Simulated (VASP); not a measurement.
Input of a VASP 6.6.1 run:

The input INCAR:

```
PREC = Accurate ; ENCUT = 600
EDIFF = 1E-6 ; ISMEAR = 0
SIGMA = 0.05 ; LREAL = F
LASPH = T ; NELM = 120
ALGO = Normal ; ISIF = 2
LWAVE = F ; LCHARG = F
NBANDS = 31 ; GGA_COMPAT = F
```

File KPOINTS:

```
regular mesh
0
Gamma
  4 4 4
```

The input POSCAR:

```
Cu3OF
1.0
    3.8629290761      0.0000000000      0.0000000000
    0.0000000000      3.8629290761      0.0000000000
    0.0000000000      0.0000000000      3.8629290761
O F Cu
1 1 3
Direct
    0.0000000000      0.0000000000      0.0000000000
    0.5000000000      0.5000000000      0.5000000000
    0.5000000000      0.5000000000      0.0000000000
    0.5000000000      0.0000000000      0.5000000000
    0.0000000000      0.5000000000      0.5000000000
```

Potentials or basis: VASP PAW LDA potentials, release 64 (O, F, Cu).

The run is started by

```console
$ cat potpaw_LDA.64/O/POTCAR potpaw_LDA.64/F/POTCAR potpaw_LDA.64/Cu/POTCAR > POTCAR
$ mpirun -np 1 vasp_std > vasp.out
```

(1) What does it give for the pressure?

(2) Estimate the band gap on the k mesh.

Results:

(1) 1.9 GPa.

(2) zero (bands 23 and 24 overlap by 0.72 eV).

Caveat: the k points lie up to 0.41 Å⁻¹ apart, too coarse for converged energies and pressures of a metal.

The LDA single point behind this (5 atoms in its input) took 28 s of wall time on one MPI rank of Intel Xeon 8481C. The host was shared with other jobs.
